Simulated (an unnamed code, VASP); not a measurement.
## Two plane-wave programs on Nb4N

The input INCAR:

```
SYSTEM = Nb4N
ALGO = Normal
DIPOL = 0.5 0.5 0.325
EDIFF = 1E-6
ENCUT = 520
GGA = PE
IDIPOL = 3
ISIF = 2
ISMEAR = 0
ISPIN = 2
LASPH = .True.
LCHARG = .False.
LDIPOL = .True.
LMAXMIX = 4
LORBIT = 11
LREAL = .False.
LWAVE = .False.
MAGMOM = 0 0 0 0 3
NBANDS = 40
NELM = 150
PREC = Accurate
SIGMA = 0.1
```

The input KPOINTS:

```
k-points
0
Gamma
  8 8 1
  0 0 0
```

The input POSCAR:

```
Nb4N
1.0
    3.3111160015      0.0000000000      0.0000000000
    0.0000000000      3.3111160015      0.0000000000
    0.0000000000      0.0000000000     21.7993006655
Nb N
4 1
Direct
    0.5000000000      0.5000000000      0.1834921249
    0.0000000000      0.0000000000      0.2594375887
    0.5000000000      0.5000000000      0.3336918596
    0.0000000000      0.0000000000      0.4036505941
    0.5000000000      0.5000000000      0.4458537829
```

Input for the unnamed code:

```yaml
crystal:
  lattice:
    - [3.3111160015, 0.0, 0.0]
    - [0.0, 3.3111160015, 0.0]
    - [0.0, 0.0, 21.7993006655]
  atoms:
    - { symbol: Nb, position: [0.5, 0.5, 0.1834921249] }
    - { symbol: Nb, position: [0.0, 0.0, 0.2594375887] }
    - { symbol: Nb, position: [0.5, 0.5, 0.3336918596] }
    - { symbol: Nb, position: [0.0, 0.0, 0.4036505941] }
    - { symbol: "N", position: [0.5, 0.5, 0.4458537829], spin: 3.0 }
basis:
  ecutwfc: 420
kpoints:
  mp_grid: { grid: [8, 8, 1] }
hamiltonian:
  xc: pbe
scf:
  occupations: { method: gaussian, width: 0.1 }
output:
  forces: true
  eigenvalues: true
  populations: true
magnetization:
  spin_polarized: true
efield:
  axis: 3
  dipole_correction: true
  ramp_width: 0.04
```

Alike in both runs: task single point; functional PBE; k mesh 8 × 8 × 1; occupations gaussian, width 0.1 eV; collinear spin.

|  | VASP | unnamed code |
| --- | --- | --- |
| version | VASP 6.6.1 | unnamed code |
| potentials or method | VASP PAW PBE potentials, release 64 (Nb_sv, N) | scalar-relativistic, plane waves, PAW |
| plane-wave cutoff (eV) | 520 | 420 |
| valence electrons in the cell | 57 | 57 |

|  | VASP | unnamed code | unnamed code less VASP |
| --- | --- | --- | --- |
| gap on the k mesh at the Fermi level (eV) | none | none | - |
| rms of the force components (eV/Å) | 1.849 | 1.850 | +0.0013 |
| net moment per atom (μB) | 0.00 | 0.00 | 0.000 |

Atom by atom the forces differ by 0.006 eV/Å (rms over components). A gap of «none» marks a metal or a gap that the smearing closes. The unnamed code's warnings: seeded moment not kept.

Run times:

|  | unnamed code | VASP |
| --- | --- | --- |
| wall time | 47 s | not given |
| run on | 1 thread | 1 core |
| processor | Arm Neoverse V1 | virtual AMD Turin |
| launch command | `dft run input.yaml --threads 1 --pin off --max-ram 3072MiB --backend cpu --events-out ev --progress --plain --runs-dir out` | `mpirun -np 1 vasp_std > vasp.out` |

Each run was timed once on a shared host, so it is rough. A time includes anything else that the run computed. The unnamed code was a development build. These times show the scale of the cost.
